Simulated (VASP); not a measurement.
# HfO2 (R-3m) in VASP: single point with HSE06

Aim: the single point of HfO2 with HSE06.

All numbers are computed with VASP 6.6.1; they aren't measurements. Logs are shortened: lines on timing, memory, paths and dates and some standing lists are left out, and cuts for length are marked.

### Step 1. The cell of the first run

It takes space group R-3m (No. 166, trigonal). Conventional cell: a = 3.756 Å, b = 3.756 Å, c = 8.288 Å, α = 90.00°, β = 90.00°, γ = 120.00°. Within 2.8 Å of Hf (site symmetry -3m) lie 8 O at 2.12 to 2.26 Å. Within 2.8 Å of O (site symmetry 3m) lie 4 Hf at 2.12 to 2.26 Å and 6 O at 2.52 to 2.62 Å.

### Step 2. Single point, HSE06 (epitaxial 111 strain +5.0%)

The input, POSCAR:

```
HfO2
1.0
   -0.1753924679      2.4802489664      2.4802489664
    2.4802489664     -0.1753924679      2.4802489664
    2.4802489664      2.4802489664     -0.1753924679
Hf O
1 2
Direct
    0.0000000000      0.0000000000      0.0000000000
    0.2558979273      0.2558979273      0.2558979273
    0.7441020727      0.7441020727      0.7441020727
```

The input, INCAR.step1:

```
ALGO     = Normal         # electronic algorithm
EDIFF    = 1E-5           # SCF threshold, eV
ENCUT    = 520            # plane-wave cutoff, eV
GGA      = PE             # functional
ISIF     = 2              # what is computed and relaxed
ISMEAR   = 0              # smearing method
KPAR     = 4            
LASPH    = T              # aspherical terms in the spheres
LCHARG   = F              # write CHGCAR
LREAL    = F              # projectors in reciprocal space
LWAVE    = T              # write WAVECAR
NBANDS   = 18             # bands
NELM     = 60             # most SCF steps
PREC     = Accurate       # precision mode
SIGMA    = 0.01           # smearing width, eV
```

The input, INCAR.step2:

```
ALGO     = Normal         # electronic algorithm
EDIFF    = 1E-7           # SCF threshold, eV
ENCUT    = 520            # plane-wave cutoff, eV
GGA      = PE             # functional
HFSCREEN = 0.2079         # screening, 1/A
ISIF     = 2              # what is computed and relaxed
ISMEAR   = 0              # smearing method
ISTART   = 1            
KPAR     = 4            
LASPH    = T              # aspherical terms in the spheres
LCHARG   = F              # write CHGCAR
LHFCALC  = T              # exact exchange
LREAL    = F              # projectors in reciprocal space
LWAVE    = F              # write WAVECAR
NBANDS   = 18             # bands
NELM     = 60             # most SCF steps
PREC     = Accurate       # precision mode
PRECFOCK = Normal       
SIGMA    = 0.01           # smearing width, eV
```

The input, KPOINTS:

```
k-points
0
Gamma
  6 6 6
```

Potentials or basis: VASP PAW PBE potentials, release 64 (Hf_pv, O).

Started as:

```sh
> cat potpaw_PBE.64/Hf_pv/POTCAR potpaw_PBE.64/O/POTCAR > POTCAR
> cp INCAR.step1 INCAR
> mpirun -np 4 vasp_std > vasp.out
> cp INCAR.step2 INCAR
> mpirun -np 4 vasp_std > vasp.out
```

OUTCAR:

```text
EDIFF = 1E-7
   ENCUT = 520
   GGA = PE
   HFSCREEN = 0.2079
   ISIF = 2
   ISMEAR = 0
   ISTART = 1
   LASPH = T
   LHFCALC = T
   LREAL = F
   NELM = 60
   PREC = Accurate
   PRECFOCK = Normal

 ion  position               nearest neighbor table
   1  0.000  0.000  0.000-   2 2.12   3 2.12   3 2.26   3 2.26   3 2.26   2 2.26   2 2.26   2 2.26

   2  0.256  0.256  0.256-   1 2.12   1 2.26   1 2.26   1 2.26
   3  0.744  0.744  0.744-   1 2.12   1 2.26   1 2.26   1 2.26

  LATTYP: Found a trigonal (rhomboedric) cell.
 ALAT       =     3.5119841099
 COS(alpha) =     0.4282136445

  Lattice vectors:

 A1 = (  -0.1753924679,   2.4802489664,   2.4802489664)
 A2 = (   2.4802489664,  -0.1753924679,   2.4802489664)
 A3 = (   2.4802489664,   2.4802489664,  -0.1753924679)

Analysis of symmetry for initial positions (statically):
=====================================================================
 Subroutine PRICEL returns:
 Original cell was already a primitive cell.

 Routine SETGRP: Setting up the symmetry group for a
 trigonal (rhombohedral) supercell.

 Subroutine GETGRP returns: Found 12 space group operations
 (whereof 12 operations were pure point group operations)
 out of a pool of 12 trial point group operations.

The static configuration has the point symmetry D_3d.

Analysis of symmetry for dynamics (positions and initial velocities):
=====================================================================
 Subroutine PRICEL returns:
 Original cell was already a primitive cell.

 Routine SETGRP: Setting up the symmetry group for a
 trigonal (rhombohedral) supercell.

 Subroutine GETGRP returns: Found 12 space group operations
 (whereof 12 operations were pure point group operations)
 out of a pool of 12 trial point group operations.

The dynamic configuration has the point symmetry D_3d.

 Subroutine INISYM returns: Found 12 space group operations
 (whereof 12 operations are pure point group operations),
 and found     1 'primitive' translations

----------------------------------------------------------------------------------------

                                     Primitive cell

  volume of cell :      33.7466

  direct lattice vectors                    reciprocal lattice vectors
    -0.175392468  2.480248966  2.480248966    -0.181377303  0.195179557  0.195179557
     2.480248966 -0.175392468  2.480248966     0.195179557 -0.181377303  0.195179557
     2.480248966  2.480248966 -0.175392468     0.195179557  0.195179557 -0.181377303

  length of vectors
     3.511984110  3.511984110  3.511984110     0.330284491  0.330284491  0.330284491

  position of ions in fractional coordinates (direct lattice)
     0.000000000  0.000000000  0.000000000
     0.255897927  0.255897927  0.255897927
     0.744102073  0.744102073  0.744102073

  ion indices of the primitive-cell ions
   primitive index   ion index
                 1           1
                 2           2
                 3           3

----------------------------------------------------------------------------------------

 KPOINTS: k-points

Automatic generation of k-mesh.
 Grid dimensions read from file:
 generate k-points for:    6    6    6

 Generating k-lattice:

  Cartesian coordinates                     Fractional coordinates (reciprocal lattice)
    -0.030229551  0.032529926  0.032529926     0.166666667 -0.000000000 -0.000000000
     0.032529926 -0.030229551  0.032529926    -0.000000000  0.166666667 -0.000000000
     0.032529926  0.032529926 -0.030229551    -0.000000000 -0.000000000  0.166666667

  Length of vectors
     0.055047415  0.055047415  0.055047415

  Shift w.r.t. Gamma in fractional coordinates (k-lattice)
     0.000000000  0.000000000  0.000000000

 Subroutine IBZKPT returns following result:
 ===========================================

 Found     32 irreducible k-points:

 Following reciprocal coordinates:
            Coordinates               Weight
  0.000000  0.000000  0.000000      1.000000
  0.166667  0.000000 -0.000000      6.000000
  0.333333  0.000000  0.000000      6.000000
  0.500000  0.000000 -0.000000      3.000000
  0.166667  0.166667 -0.000000      6.000000
  0.333333  0.166667 -0.000000     12.000000
[... 16 lines left out ...]
  0.500000  0.500000  0.166667      6.000000
 -0.333333  0.500000  0.166667     12.000000
 [... further k-points ...]
   k-points           NKPTS =     32   k-points in BZ     NKDIM =    216   number of bands    NBANDS=     18
   number of dos      NEDOS =    301   number of ions     NIONS =      3
   total plane-waves  NPLWV =  21952
   dimension x,y,z NGX =    28 NGY =   28 NGZ =   28
   dimension x,y,z NGXF=    56 NGYF=   56 NGZF=   56
   ions per type =               1   2
   NGX,Y,Z   is equivalent  to a cutoff of  13.25, 13.25, 13.25 a.u.
   NGXF,Y,Z  is equivalent  to a cutoff of  26.51, 26.51, 26.51 a.u.
 SYSTEM =  unknown system
   PREC   = accura    normal or accurate (medium, high low for compatibility)
   ISTART =      1    job   : 0-new  1-cont  2-samecut
   ICHARG =      0    charge: 1-file 2-atom 10-const
   ISPIN  =      1    spin polarized calculation?
   LNONCOLLINEAR =      F non collinear calculations
   LSORBIT =      F    spin-orbit coupling
   LASPH  =      T    aspherical Exc in radial PAW
   ENCUT  =  520.0 eV  38.22 Ry    6.18 a.u.   6.53  6.53  6.53*2*pi/ulx,y,z
   NELM   =     60;   NELMIN=  2; NELMDL=  0     # of ELM steps
   EDIFF  = 0.1E-06   stopping-criterion for ELM
   LREAL  =      F    real-space projection
   EDIFFG = 0.1E-05   stopping-criterion for IOM
   NSW    =      0    number of steps for IOM
   IBRION =     -1    ionic relax: 0-MD 1-quasi-New 2-CG
   NFREE  =      0    steps in history (QN), initial steepest desc. (CG)
   ISIF   =      2    stress and relaxation
   ISYM   =      3    0-nonsym 1-usesym 2-fastsym
   POTIM  = 0.5000    time-step for ionic-motion
   TEBEG  =    0.0;   TEEND  =   0.0 temperature during run
   PSTRESS=    0.0 pullay stress
   NELECT =      22.0000    total number of electrons
   NUPDOWN=      -1.0000    fix difference up-down
   EMIN   =  10.00;   EMAX   =-10.00  energy-range for DOS
   EFERMI =   0.00;   METHOD = LEGACY
   ISMEAR =     0;   SIGMA  =   0.01  broadening in eV -4-tet -1-fermi 0-gaus
   EFERMI_NEDOS =   21; number of points for ismear=-14 and -15
   IALGO  =     38    algorithm
   IMIX   =      1    mixing-type and parameters
     AMIX     =   0.40;   BMIX     =  1.00
     AMIX_MAG =   1.60;   BMIX_MAG =  1.00
  volume/ion in A,a.u.               =      11.25        75.91
  Fermi-wavevector in a.u.,A,eV,Ry     =   1.419512  2.682488 27.415917  2.015013
  Thomas-Fermi vector in A             =   2.540524
   LORBIT       =      0    0 simple, 1 ext, 2 COOP (PROOUT), +10 PAW based schemes
   GGA     = PE    functional components
   LHFCALC =     T    Hartree Fock is set to
   PRECFOCK=normal    Normal, Fast or Accurate (Low or Medium for compatibility)
   ENCUT4O =  -1.0   cutoff for four orbital integrals eV
   NKREDX  =     1    reduce k-point grid by
   NKREDY  =     1    reduce k-point grid by
   NKREDZ  =     1    reduce k-point grid by
   AEXX    =    0.2500 exact exchange contribution
   HFSCREEN=    0.2079 screening length (either q_TF or 0.3 A-1)
   HFSCREENC=   0.2079 screening length for correlation (either q_TF or 0.3 A-1)
   ENCUTFOCK=  -1.0 apply spherical cutoff to Coloumb kernel
   IVDW    =     0    specifies the selected vdW correction
   LEPSILON=     F    determine dielectric tensor
   LRPA    =     F    only Hartree local field effects (RPA)
 non-spin polarized calculation
 Gauss-broadening in eV      SIGMA  =   0.01
  energy-cutoff  :      520.00
  volume of cell :       33.75
 maximum number of plane-waves:       919
 NGX is ok and might be reduce to    28
  NGX = 20; NGY = 20; NGZ = 20

 number of electron      21.9999996 magnetization

 Free energy of the ion-electron system (eV)
  ---------------------------------------------------
  ext. energy  EPLUGINS =         0.00000000
  ---------------------------------------------------
  free energy    TOTEN  =       -36.06787631 eV

  energy without entropy =      -36.06787631  energy(sigma->0) =      -36.06787631

 E-fermi :   3.0670     XC(G=0):  -9.5562

 val. band max:        2.9086252699   @ k =   0.5000   0.5000   0.0000
 cond. band min:       8.2152446962   @ k =   0.5000   0.5000   0.0000
 fundamental gap:      5.3066194263
 Fermi energy:         3.0669868189

 k-point     1 :       0.0000    0.0000    0.0000
  band No.  band energies     occupation
      1     -28.4507      2.00000
      2     -28.4498      2.00000
      3     -28.4498      2.00000
      4     -17.2919      2.00000
      5     -14.2573      2.00000
      6      -2.7060      2.00000
[... 10 lines left out ...]
     17      15.1406      0.00000
     18      17.5784      0.00000

 k-point     2 :       0.1667    0.0000   -0.0000
  band No.  band energies     occupation
      1     -28.5653      2.00000
      2     -28.4597      2.00000
      3     -28.4575      2.00000
      4     -16.9613      2.00000
      5     -14.5107      2.00000
      6      -2.4286      2.00000
[... 10 lines left out ...]
     17      14.6030      0.00000
     18      17.5561      0.00000

 k-point     3 :       0.3333    0.0000    0.0000
  band No.  band energies     occupation
      1     -28.7839      2.00000
      2     -28.4779      2.00000
      3     -28.4727      2.00000
      4     -16.3092      2.00000
      5     -14.9237      2.00000
      6      -1.7811      2.00000
[... 10 lines left out ...]
     17      14.1184      0.00000
     18      16.5878      0.00000

 k-point     4 :       0.5000    0.0000   -0.0000
  band No.  band energies     occupation
      1     -28.8879      2.00000
      2     -28.4869      2.00000
      3     -28.4804      2.00000
      4     -16.0248      2.00000
      5     -15.0475      2.00000
      6      -1.5386      2.00000
[... 375 lines left out ...]
      4     -15.7825      2.00000
      5     -15.1731      2.00000
      6      -2.1254      2.00000
[... 10 lines left out ...]
     17      15.0879      0.00000
     18      18.0333      0.00000

 k-point    23 :       0.5000    0.5000    0.1667
  band No.  band energies     occupation
      1     -28.9123      2.00000
      2     -28.5830      2.00000
      3     -28.5781      2.00000
      4     -15.6057      2.00000
      5     -15.1551      2.00000
      6      -3.1777      2.00000
[... 10 lines left out ...]
     17      16.3850      0.00000
     18      18.3129      0.00000

 k-point    24 :      -0.3333    0.5000    0.1667
  band No.  band energies     occupation
      1     -28.8651      2.00000
      2     -28.6480      2.00000
      3     -28.5728      2.00000
      4     -15.5330      2.00000
      5     -15.1604      2.00000
      6      -3.1373      2.00000
[... 10 lines left out ...]
     17      17.6642      0.00000
     18      18.3578      0.00000

 [... further k-points ...]

------------------------ aborting loop because EDIFF is reached ----------------------------------------

  FORCE on cell =-STRESS in cart. coord.  units (eV):
  Direction    XX          YY          ZZ          XY          YZ          ZX
  --------------------------------------------------------------------------------------
  -------------------------------------------------------------------------------------
  Total       -2.9719085     -2.9719085     -2.9719085      0.9650509      0.9650509      0.9650509
  in kB     -141.0963032   -141.0963032   -141.0963032     45.8173962     45.8173962     45.8173962
  external PRESSURE =    -141.0963032 kB  Pullay stress =       0.0000000 kB

 VOLUME and BASIS-vectors are now :
 -----------------------------------------------------------------------------
  energy-cutoff  :      520.00
  volume of cell :       33.75
      direct lattice vectors                 reciprocal lattice vectors
    -0.175392468  2.480248966  2.480248966    -0.181377303  0.195179557  0.195179557
     2.480248966 -0.175392468  2.480248966     0.195179557 -0.181377303  0.195179557
     2.480248966  2.480248966 -0.175392468     0.195179557  0.195179557 -0.181377303

 POSITION                                       TOTAL-FORCE (eV/Angst)
 -----------------------------------------------------------------------------------
      0.00000      0.00000      0.00000         0.000000      0.000000      0.000000
      1.22450      1.22450      1.22450        -0.057717     -0.057717     -0.057717
      3.56061      3.56061      3.56061         0.057717      0.057717      0.057717
 -----------------------------------------------------------------------------------
    total drift:                               -0.000000      0.000000     -0.000000

  FREE ENERGIE OF THE ION-ELECTRON SYSTEM (eV)
  ---------------------------------------------------
  free  energy   TOTEN  =       -36.0678763147 eV

  energy  without entropy=      -36.0678763147  energy(sigma->0) =      -36.06787631
```

Wall time 38 min (4 MPI ranks of Oxide Virtual Turin-like, shared host); peak memory 0.25 GiB.

Results:

| Property | Result |
| --- | --- |
| Free energy | -36.0679 eV |
| Pressure | -14.1 GPa |
| Largest force | 0.100 eV/Å |
| Band gap on the k mesh | 5.31 eV |

Forces in eV/Å, atoms in the order of the input:
```
Hf   0.000  0.000  0.000
O   -0.058 -0.058 -0.058
O    0.058  0.058  0.058
```

Levels at points of the mesh, in eV from the valence-band top:
```tsv
k point	band 7	band 8	band 9	band 10	band 11	band 12	band 13	band 14	band 15	band 16
(0.00, 0.00, 0.00)	-5.61	-5.27	-0.78	-0.54	-0.54	5.41	5.41	7.12	11.56	11.56
(0.50, 0.00, 0.00)	-4.28	-3.26	-2.86	-2.25	-1.60	5.65	6.60	8.01	10.40	10.66
(0.50, 0.50, 0.00)	-3.91	-3.37	-1.94	-1.26	0.00	5.31	7.20	7.64	9.16	10.30
(0.50, 0.50, 0.50)	-4.48	-3.35	-2.87	-1.91	-1.91	6.41	6.41	9.23	10.59	10.59
```

Caveat: the cell differs from its parent crystal (epitaxial 111 strain +5.0%); the cell stands under tension; the PAW data sets were made with another functional, which shifts forces and pressure a little; spin-orbit coupling is left out, which moves the levels of the heavy elements.
